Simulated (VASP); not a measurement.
Here is a VASP 6.6.1 calculation.

Contents of INCAR:

```
SYSTEM = Ba
PREC = Accurate
ENCUT = 500
EDIFF = 1E-7
ISMEAR = 0
SIGMA = 0.1
LREAL = .FALSE.
LASPH = .TRUE.
NELM = 120
ALGO = Normal
ISIF = 3
LWAVE = .FALSE.
LCHARG = .FALSE.
GGA = PE
IBRION = 2
NSW = 80
EDIFFG = -0.05
GGA_COMPAT = .FALSE.
NELMIN = 4
```

File KPOINTS:

```
regular mesh
0
G
  6 6 6
  0 0 0
```

POSCAR

```
Ba
1.0
    0.0000000000      2.5486036942      2.5486036942
    2.5486036942      0.0000000000      2.5486036942
    2.5486036942      2.5486036942      0.0000000000
Ba
1
Direct
    0.0000000000      0.0000000000      0.0000000000
```

Potentials or basis: VASP PAW PBE potentials, release 64 (Ba_sv).

Run with:

```bash
$ cat potpaw_PBE.64/Ba_sv/POTCAR > POTCAR
$ mpirun -np 1 vasp_std > vasp.out
```

Problem. Estimate the band gap on the k mesh.

Solution. Zero (bands 5 and 6 overlap by 0.31 eV).

Problem. Estimate the relaxed volume.

Solution. 63.60 Å³/atom.

The path:
| step | energy change (eV) | largest force (eV/Å) | pressure (GPa) | volume (Å³) |
| --- | --- | --- | --- | --- |
| 1 | 0.0000 | 0.0000 | 14.56 | 33.11 |
| 2 | -0.7657 | 0.0000 | 2.97 | 49.72 |
| 3 | -0.8598 | 0.0000 | 0.71 | 58.55 |
| 4 | -0.8695 | 0.0000 | 0.17 | 62.25 |
| 5 | -0.8702 | 0.0000 | 0.01 | 63.60 |

Caveat: the volume moved by over 15 % at a fixed basis, so the end points are rough; spin-orbit coupling is left out, which moves the levels of the heavy elements.

The PBE cell relaxation behind this took 25 s on one MPI rank of AMD EPYC 7R13 (Zen 3). The host was shared with other jobs, which can slow a run.
